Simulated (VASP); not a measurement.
Input of a VASP 6.6.1 run:

Contents of INCAR:

```
SYSTEM = LaIn
PREC = Accurate
ENCUT = 400
EDIFF = 1E-8
ISMEAR = 1
SIGMA = 0.05
LREAL = .FALSE.
LASPH = .TRUE.
NELM = 200
ALGO = Normal
ISIF = 2
LWAVE = .FALSE.
LCHARG = .FALSE.
GGA = CA
LEFG = .TRUE.
NBANDS = 19
GGA_COMPAT = .FALSE.
LMAXMIX = 6
```

KPOINTS

```
regular mesh
0
G
  9 9 9
  0 0 0
```

Contents of POSCAR:

```
LaIn
1.0
    3.7455717768      0.0000000000      0.0000000000
    0.0000000000      3.7455717768      0.0000000000
    0.0000000000      0.0000000000      3.7455717768
La In
1 1
Direct
    0.5000000000      0.5000000000      0.5000000000
    0.0000000000      0.0000000000      0.0000000000
```

Potentials or basis: VASP PAW LDA potentials, release 64 (La, In_d).

Command:

```bash
$ cat potpaw_LDA.64/La/POTCAR potpaw_LDA.64/In_d/POTCAR > POTCAR
$ mpirun -np 1 vasp_std > vasp.out
```

(1) What does it give for the band gap on the k mesh?

(2) What does it give for the pressure?

## Answers

(1) zero (bands 12 and 13 overlap by 1.84 eV).

(2) 5.9 GPa.

Caveat: the cell stands under pressure; spin-orbit coupling is left out, which moves the levels of the heavy elements.

Cost: the VASP run behind this (2 atoms in its input) took 14 s of wall time on one MPI rank of Intel Xeon 8481C. The host was shared with other jobs, which can slow a run.
